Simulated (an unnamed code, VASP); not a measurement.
Two plane-wave programs on B3Ir

```xyz
8
Lattice="4.2935 0.0000 0.0000 -2.1468 3.7183 0.0000 0.0000 0.0000 4.9787" Properties=species:S:1:pos:R:3 pbc="T T T"
B     2.1468    2.2205    1.2447
B    -0.8497    2.9694    3.7340
B     1.2971    0.7489    1.2447
B     0.0000    1.4978    3.7340
B     2.9964    0.7489    1.2447
B     0.8497    2.9694    3.7340
Ir    0.0000    2.4789    1.2447
Ir    2.1468    1.2394    3.7340
```

Alike in both runs: functional PBE; k mesh 6 × 6 × 6; occupations gaussian, width 0.1 eV; no spin polarisation.

The unnamed code relaxed the structure, and its values are those at the end. VASP's run is a single point on that final structure, the one shown.

|  | VASP | unnamed code |
| --- | --- | --- |
| version | VASP 6.6.1 | unnamed code |
| potentials or method | VASP PAW PBE potentials, release 64 (B_h, Ir_sv_GW) | scalar-relativistic, plane waves, PAW |
| plane-wave cutoff (eV) | 1230 | 420 |
| valence electrons in the cell | 52 | 52 |

VASP gave:

- gap on the k mesh at the Fermi level (eV): none
- pressure (GPa): -0.1
- rms of the force components (eV/Å): 0.004

Problem. Estimate the unnamed code's values.

Solution. gap on the k mesh at the Fermi level (eV): none; pressure (GPa): 0.1; rms of the force components (eV/Å): 0.000.

A gap of «none» marks a metal or a gap that the smearing closes.

Spin-orbit coupling is off throughout.

How long it took:

- unnamed code: 170 s of wall time on 1 thread of an Intel Xeon Platinum 8375C (Ice Lake), started by `dft run input.yaml --threads 1 --pin off --max-ram 2560MiB --backend cpu --events-out ev --progress --plain --runs-dir out`.

Each time is that of a single run on a host shared with other jobs, which can slow it. The unnamed code's time covers its whole relaxation, of 45 steps. The unnamed code was a development build.
